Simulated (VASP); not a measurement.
# SiGe (Pm-3m) in VASP: a series of runs

SiGe is run at these levels: PBE, r2SCAN; tasks: single point, relaxation of cell and atoms.

All numbers are computed with VASP 6.6.1; they aren't measurements. Logs are shortened: lines on timing, memory, paths and dates and some standing lists are left out, and cuts for length are marked.

## (1) The cell of the first run

It takes space group Pm-3m (No. 221, cubic). Conventional cell: a = 3.210 Å, b = 3.210 Å, c = 3.210 Å, α = 90.00°, β = 90.00°, γ = 90.00°. Within 3.7 Å of Ge (site symmetry m-3m) lie 8 Si at 2.78 Å and 6 Ge at 3.21 Å. Si (site symmetry m-3m) has 8 Ge at 2.78 Å and 6 Si at 3.21 Å within 3.7 Å.

## (2) Single point, PBE

Input file INCAR:

```
SYSTEM = SiGe
ALGO = Normal
EDIFF = 1E-6
ENCUT = 500
GGA = PE
GGA_COMPAT = .False.
ISIF = 2
ISMEAR = -1
LASPH = .True.
LCHARG = .False.
LREAL = .False.
LWAVE = .False.
NBANDS = 16
NELM = 120
PREC = Accurate
SIGMA = 0.02
```

Input file KPOINTS:

```
k-points
0
Gamma
  8 8 8
  0 0 0
```

Input file POSCAR:

```
SiGe
1.0
    3.2101506508      0.0000000000      0.0000000000
    0.0000000000      3.2101506508      0.0000000000
    0.0000000000      0.0000000000      3.2101506508
Ge Si
1 1
Direct
    0.0000000000      0.0000000000      0.0000000000
    0.5000000000      0.5000000000      0.5000000000
```

Potentials or basis: VASP PAW PBE potentials, release 64 (Ge_d, Si).

Launch:

```
$ cat potpaw_PBE.64/Ge_d/POTCAR potpaw_PBE.64/Si/POTCAR > POTCAR
$ mpirun -np 1 vasp_std > vasp.out
```

OUTCAR:

```text
SYSTEM = SiGe
   EDIFF = 1E-6
   ENCUT = 500
   GGA = PE
   ISIF = 2
   ISMEAR = -1
   LASPH = .True.
   LREAL = .False.
   NELM = 120
   PREC = Accurate

 ion  position               nearest neighbor table
   1  0.000  0.000  0.000-   2 2.78   2 2.78   2 2.78   2 2.78   2 2.78   2 2.78   2 2.78   2 2.78

   2  0.500  0.500  0.500-   1 2.78   1 2.78   1 2.78   1 2.78   1 2.78   1 2.78   1 2.78   1 2.78

  LATTYP: Found a simple cubic cell.
 ALAT       =     3.2101506508

  Lattice vectors:

 A1 = (   3.2101506508,   0.0000000000,   0.0000000000)
 A2 = (   0.0000000000,   3.2101506508,   0.0000000000)
 A3 = (   0.0000000000,   0.0000000000,   3.2101506508)

Analysis of symmetry for initial positions (statically):
=====================================================================
 Subroutine PRICEL returns:
 Original cell was already a primitive cell.

 Routine SETGRP: Setting up the symmetry group for a
 simple cubic supercell.

 Subroutine GETGRP returns: Found 48 space group operations
 (whereof 48 operations were pure point group operations)
 out of a pool of 48 trial point group operations.

The static configuration has the point symmetry O_h .

Analysis of symmetry for dynamics (positions and initial velocities):
=====================================================================
 Subroutine PRICEL returns:
 Original cell was already a primitive cell.

 Routine SETGRP: Setting up the symmetry group for a
 simple cubic supercell.

 Subroutine GETGRP returns: Found 48 space group operations
 (whereof 48 operations were pure point group operations)
 out of a pool of 48 trial point group operations.

The dynamic configuration has the point symmetry O_h .

 Subroutine INISYM returns: Found 48 space group operations
 (whereof 48 operations are pure point group operations),
 and found     1 'primitive' translations

----------------------------------------------------------------------------------------

                                     Primitive cell

  volume of cell :      33.0808

  direct lattice vectors                    reciprocal lattice vectors
     3.210150651  0.000000000  0.000000000     0.311511860  0.000000000  0.000000000
     0.000000000  3.210150651  0.000000000     0.000000000  0.311511860  0.000000000
     0.000000000  0.000000000  3.210150651     0.000000000  0.000000000  0.311511860

  length of vectors
     3.210150651  3.210150651  3.210150651     0.311511860  0.311511860  0.311511860

[... 74 lines left out ...]
   ISPIN  =      1    spin polarized calculation?
   LNONCOLLINEAR =      F non collinear calculations
   LSORBIT =      F    spin-orbit coupling
   LASPH  =      T    aspherical Exc in radial PAW
   ENCUT  =  500.0 eV  36.75 Ry    6.06 a.u.   5.85  5.85  5.85*2*pi/ulx,y,z
   NELM   =    120;   NELMIN=  2; NELMDL= -5     # of ELM steps
   EDIFF  = 0.1E-05   stopping-criterion for ELM
   LREAL  =      F    real-space projection
   EDIFFG = 0.1E-04   stopping-criterion for IOM
   NSW    =      0    number of steps for IOM
   IBRION =     -1    ionic relax: 0-MD 1-quasi-New 2-CG
   NFREE  =      0    steps in history (QN), initial steepest desc. (CG)
   ISIF   =      2    stress and relaxation
   ISYM   =      2    0-nonsym 1-usesym 2-fastsym
   POTIM  = 0.5000    time-step for ionic-motion
   TEBEG  =    0.0;   TEEND  =   0.0 temperature during run
   PSTRESS=    0.0 pullay stress
   NELECT =      18.0000    total number of electrons
   NUPDOWN=      -1.0000    fix difference up-down
   EMIN   =  10.00;   EMAX   =-10.00  energy-range for DOS
   EFERMI =   0.00;   METHOD = LEGACY
   ISMEAR =    -1;   SIGMA  =   0.02  broadening in eV -4-tet -1-fermi 0-gaus
   EFERMI_NEDOS =   21; number of points for ismear=-14 and -15
   IALGO  =     38    algorithm
   IMIX   =      4    mixing-type and parameters
     AMIX     =   0.40;   BMIX     =  1.00
     AMIX_MAG =   1.60;   BMIX_MAG =  1.00
  volume/ion in A,a.u.               =      16.54       111.62
  Fermi-wavevector in a.u.,A,eV,Ry     =   1.336514  2.525646 24.303683  1.786270
  Thomas-Fermi vector in A             =   2.465135
   LORBIT       =      0    0 simple, 1 ext, 2 COOP (PROOUT), +10 PAW based schemes
   GGA     = PE    functional components
   LHFCALC =     F    Hartree Fock is set to
   AEXX    =    0.0000 exact exchange contribution
   IVDW    =     0    specifies the selected vdW correction
   LEPSILON=     F    determine dielectric tensor
   LRPA    =     F    only Hartree local field effects (RPA)
 non-spin polarized calculation
  energy-cutoff  :      500.00
  volume of cell :       33.08
 maximum number of plane-waves:       860
 NGX is ok and might be reduce to    24
   NGX = 11   NGY = 11   NGZ = 11

 number of electron      17.9999973 magnetization

 Free energy of the ion-electron system (eV)
  ---------------------------------------------------
  ext. energy  EPLUGINS =         0.00000000
  ---------------------------------------------------
  free energy    TOTEN  =        -8.84571790 eV

  energy without entropy =       -8.84330505  energy(sigma->0) =       -8.84451147

 E-fermi :   8.2993     XC(G=0): -11.3233

 val. band max:        8.2399910085   @ k =   0.1250   0.1250   0.0000
 cond. band min:       8.3164129533   @ k =   0.5000   0.3750   0.2500
 fundamental gap:      0.0764219448
 Fermi energy:         8.2993390010

 k-point     1 :       0.0000    0.0000    0.0000
  band No.  band energies     occupation
      1     -16.3795      2.00000
      2     -16.3795      2.00000
      3     -16.3329      2.00000
      4     -16.3329      2.00000
      5     -16.3329      2.00000
      6      -5.4277      2.00000
[... 433 lines left out ...]
      3     -16.3482      2.00000
      4     -16.3474      2.00000
      5     -16.3082      2.00000
      6      -0.0421      2.00000
[... 8 lines left out ...]
     15      18.8042      0.00000
     16      20.8361      0.00000

 [... further k-points ...]
[... 5 lines left out ...]
  --------------------------------------------------------------------------------------
  -------------------------------------------------------------------------------------
  Total        0.3946351      0.3946351      0.3946351      0.0000000      0.0000000     -0.0000000
  in kB       19.1130509     19.1130509     19.1130509      0.0000000      0.0000000     -0.0000000
  external PRESSURE =      19.1130509 kB  Pullay stress =       0.0000000 kB

 VOLUME and BASIS-vectors are now :
 -----------------------------------------------------------------------------
  energy-cutoff  :      500.00
  volume of cell :       33.08
      direct lattice vectors                 reciprocal lattice vectors
     3.210150651  0.000000000  0.000000000     0.311511860  0.000000000  0.000000000
     0.000000000  3.210150651  0.000000000     0.000000000  0.311511860  0.000000000
     0.000000000  0.000000000  3.210150651     0.000000000  0.000000000  0.311511860

 POSITION                                       TOTAL-FORCE (eV/Angst)
 -----------------------------------------------------------------------------------
      0.00000      0.00000      0.00000         0.000000      0.000000      0.000000
      1.60508      1.60508      1.60508         0.000000      0.000000      0.000000
 -----------------------------------------------------------------------------------
    total drift:                                0.000000      0.000000      0.000000

  FREE ENERGIE OF THE ION-ELECTRON SYSTEM (eV)
  ---------------------------------------------------
  free  energy   TOTEN  =        -8.8457178975 eV

  energy  without entropy=       -8.8433050482  energy(sigma->0) =       -8.84451147
```

Wall time 8.6 s (1 thread of Intel Xeon (Emerald Rapids), shared host); peak memory 0.14 GiB.

Results:

| Quantity | Value |
| --- | --- |
| Free energy | -8.8457 eV |
| Pressure | 1.9 GPa |
| Band gap on the k mesh | zero (bands 9 and 10 overlap by 5.33 eV) |

Levels at points of the mesh, in eV from the Fermi level:
```
           k point  band 6  band 7  band 8  band 9  band 10  band 11  band 12  band 13
(0.00, 0.00, 0.00)  -13.73   -0.81   -0.50   -0.50    -0.50     3.43     3.43    10.29
(0.50, 0.00, 0.00)  -10.43   -9.84    2.87    2.87     3.00     3.00     3.41     4.06
(0.50, 0.50, 0.00)   -7.66   -6.58   -5.92   -5.92     4.61     5.23     7.41     7.41
(0.50, 0.50, 0.50)   -5.25   -4.13   -2.46   -2.46    -2.46    -2.16    -2.16    -2.16
```

Caveat: the structure was generated, so it needn't be the stable form of SiGe.

## (3) Relaxation of cell and atoms, r2SCAN

This run uses another cell than the first one, of 16.99 Å³/atom.

Input file POSCAR:

```
SiGe
1.0
    3.2386866030      0.0000000000      0.0000000000
    0.0000000000      3.2386866030      0.0000000000
    0.0000000000      0.0000000000      3.2386866030
Ge Si
1 1
Direct
    0.0000000000      0.0000000000      0.0000000000
    0.5000000000      0.5000000000      0.5000000000
```

Input file INCAR.step1:

```
SYSTEM = SiGe
PREC = Accurate ; ENCUT = 550
ISMEAR = -1 ; SIGMA = 0.02
LREAL = .False. ; LASPH = .True.
NELM = 120 ; GGA = PE
ALGO = Normal ; EDIFF = 1E-5
LWAVE = .True. ; LCHARG = .False.
GGA_COMPAT = .False. ; IBRION = 2
ISIF = 3 ; EDIFFG = -0.005
NELMIN = 4 ; NSW = 100
```

Input file INCAR.step2:

```
SYSTEM = SiGe
PREC = Accurate ; ENCUT = 550
EDIFF = 1E-7 ; ISMEAR = -1
SIGMA = 0.02 ; LREAL = .False.
LASPH = .True. ; NELM = 120
ALGO = Normal ; ISIF = 3
LWAVE = .False. ; LCHARG = .False.
METAGGA = R2SCAN ; LMIXTAU = .True.
IBRION = 2 ; NSW = 80
EDIFFG = -0.005 ; ISTART = 1
GGA_COMPAT = .False. ; NELMIN = 4
```

Input file KPOINTS:

```
Automatic mesh
0
Gamma
  8 8 8
  0 0 0
```

Potentials or basis: VASP PAW PBE potentials, release 64 (Ge_d, Si).

Launch:

```
$ cat potpaw_PBE.64/Ge_d/POTCAR potpaw_PBE.64/Si/POTCAR > POTCAR
$ cp INCAR.step1 INCAR
$ mpirun -np 1 vasp_std > vasp.out
$ cp INCAR.step2 INCAR
$ mpirun -np 1 vasp_std > vasp.out
```

It took 3.5 min on 1 thread of Intel Xeon 8481C, shared host; peak memory 0.18 GiB.

Results (log left out):

```
Free energy                           : -21.0905 eV
Relaxed volume                        : 16.52 Å³/atom
Relaxed cell                          : a = 3.209 Å, b = 3.209 Å, c = 3.209 Å, α = 90.00°, β = 90.00°, γ = 90.00°
Space group after relaxing (to 0.1 Å) : Pm-3m (No. 221)
Energy gained by relaxing             : 3.1 meV/atom
Ionic steps                           : 3
Pressure after relaxing               : 0.0 GPa
```

Step by step:
```
step  energy change (eV)  largest force (eV/Å)  pressure (GPa)  volume (Å³)
   1              0.0000                0.0000           -2.01        33.97
   2             -0.0060                0.0000            0.28        32.93
   3             -0.0061                0.0000            0.01        33.04
```

Final structure:
```
CELL_PARAMETERS angstrom
3.20886 0.00000 0.00000
0.00000 3.20886 0.00000
0.00000 0.00000 3.20886
ATOMIC_POSITIONS crystal
Ge 0.00000 0.00000 0.00000
Si 0.50000 0.50000 0.50000
```

Levels at points of the mesh, in eV from the Fermi level:
| k point | band 6 | band 7 | band 8 | band 9 | band 10 | band 11 | band 12 | band 13 |
| --- | --- | --- | --- | --- | --- | --- | --- | --- |
| (0.00, 0.00, 0.00) | -14.54 | -0.60 | -0.60 | -0.60 | -0.56 | 3.65 | 3.65 | 10.95 |
| (0.50, 0.00, 0.00) | -11.01 | -10.44 | 2.96 | 2.96 | 3.17 | 3.17 | 3.75 | 4.48 |
| (0.50, 0.50, 0.00) | -8.00 | -6.90 | -6.34 | -6.34 | 4.92 | 5.46 | 7.92 | 7.92 |
| (0.50, 0.50, 0.50) | -5.40 | -4.21 | -2.64 | -2.64 | -2.64 | -2.35 | -2.35 | -2.35 |

Caveat: the highest band is partly filled, so the run has too few bands; the structure was generated, so it needn't be the stable form of SiGe; the PAW data sets were made with another functional, which shifts forces and pressure a little.

The gap in the log of VASP goes by the Fermi energy; the results here count the filled bands.